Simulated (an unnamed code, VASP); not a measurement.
**K2S in VASP and in the unnamed code**

```xyz
3
Lattice="0.0000 3.7069 3.7069 3.7069 0.0000 3.7069 3.7069 3.7069 0.0000" Properties=species:S:1:pos:R:3 pbc="T T T"
K     1.8535    1.8535    1.8535
K     5.5604    5.5604    5.5604
S     0.0000    0.0000    0.0000
```

Alike in both runs: functional LDA; k mesh 6 × 6 × 6; no spin polarisation.

|  | VASP | unnamed code |
| --- | --- | --- |
| version | VASP 6.6.1 | unnamed code |
| potentials or method | VASP PAW LDA potentials, release 64 (K_sv, S) | unnamed-code PAW |
| plane-wave cutoff (eV) | 500 | 420 |
| occupations | gaussian, width 0.01 eV | fixed |
| valence electrons in the cell | 24 | 24 |
| task | single point | band structure |

The unnamed code gave:

```
gap on the k mesh at the Fermi level (eV) : 2.10
least direct gap on the mesh (eV)         : 2.30
pressure (GPa)                            : -1.8
```

What did VASP give for the same quantities?

gap on the k mesh at the Fermi level (eV): 2.10; least direct gap on the mesh (eV): 2.31; pressure (GPa): -1.7.

LDA's correlation is that of Perdew and Zunger in VASP and of Perdew and Wang (1992) in the unnamed code.

Cost of the runs:

- unnamed code: 0.77 s of wall time on 2 threads of an AMD EPYC 7R13 (Zen 3), started by `dft run input.yaml --threads 2 --pin off --max-ram 20275MiB --backend cpu --events-out ev --progress --plain --runs-dir out`.

Each time is that of a single run on a shared host, so it is rough. A run may also have computed things that aren't shown. The unnamed code was a development build.
